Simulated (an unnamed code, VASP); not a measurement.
Sc: VASP beside the unnamed code

```xyz
1
Lattice="0.0000 2.0804 2.7045 2.0804 0.0000 2.7045 2.0804 2.0804 0.0000" Properties=species:S:1:pos:R:3 pbc="T T T"
Sc    0.0000    0.0000    0.0000
```

Alike in both runs: task single point; functional r2SCAN; k mesh 20 × 20 × 20; occupations gaussian, width 0.15 eV; no spin polarisation.

```csv
,VASP,unnamed code
version,VASP 6.6.1,unnamed code
potentials or method,"VASP PAW PBE potentials, release 64 (Sc_sv)","scalar-relativistic, plane waves, PAW"
plane-wave cutoff (eV),520,500
valence electrons in the cell,11,11
```

```tsv
	VASP	unnamed code	unnamed code less VASP
gap on the k mesh at the Fermi level (eV)	none	none	-
pressure (GPa)	3.3	3.0	-0.24
traceless stress, the component that is largest in VASP (GPa)	-6.56	-6.54	+0.016
```

VASP's potentials were made for PBE, not for r2SCAN. A gap of «none» marks a metal or a gap that the smearing closes.

Time and hardware:

- unnamed code: 14 s of wall time on 1 thread of an Arm Neoverse V2, started by `dft run input.yaml --threads 1 --pin off --max-ram 2560MiB --backend cpu --events-out ev --progress --plain --runs-dir out`.

Each run was timed once on a host shared with other jobs, which can slow it. A time includes anything else that the run computed. The unnamed code was a development build.
